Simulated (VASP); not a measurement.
Here is a VASP 6.6.1 calculation.

Contents of INCAR:

```
ALGO = Normal
EDIFF = 1E-7
ENCUT = 520
GGA = PE
ISIF = 2
ISMEAR = -1
LASPH = T
LCHARG = F
LREAL = F
LWAVE = F
NBANDS = 43
NELM = 100
PREC = Accurate
SIGMA = 0.1
```

File KPOINTS:

```
k-points
0
Gamma
  13 13 1
```

File POSCAR:

```
Mo
1.0
    2.7373676766      0.0000000000      0.0000000000
   -0.9124558922      2.5808149956      0.0000000000
    0.0000000000      0.0000000000     24.9402000000
Mo
5
Direct
    0.0000000000      0.0000000000      0.3245207406
    0.5000000000      0.5000000000      0.4098676226
    0.0000000000      0.0000000000      0.4999999999
    0.5000000000      0.5000000000      0.5901323776
    0.0000000000      0.0000000000      0.6754792593
```

Potentials or basis: VASP PAW PBE potentials, release 64 (Mo_sv).

Launch:

```bash
$ cat potpaw_PBE.64/Mo_sv/POTCAR > POTCAR
$ mpirun -np 1 vasp_std > vasp.out
```

Problem. What does it give for the band gap on the k mesh?

Solution. Zero (bands 35 and 36 overlap by 2.21 eV).

Problem. Predict the largest force.

Solution. 0.030 eV/Å.

Forces on the atoms (eV/Å):
```
Mo   0.000  0.000 -0.030
Mo   0.000  0.000  0.007
Mo   0.000  0.000  0.000
Mo   0.000  0.000 -0.007
Mo   0.000  0.000  0.030
```

Caveat: there is no dipole correction, which matters where the two faces differ.

Timing: the PBE single point behind this (5 atoms in its input) needed 8 min of wall time on one MPI rank of Intel Xeon Platinum 8124M (Skylake/Cascade Lake). The host was shared with other jobs, which can slow a run.
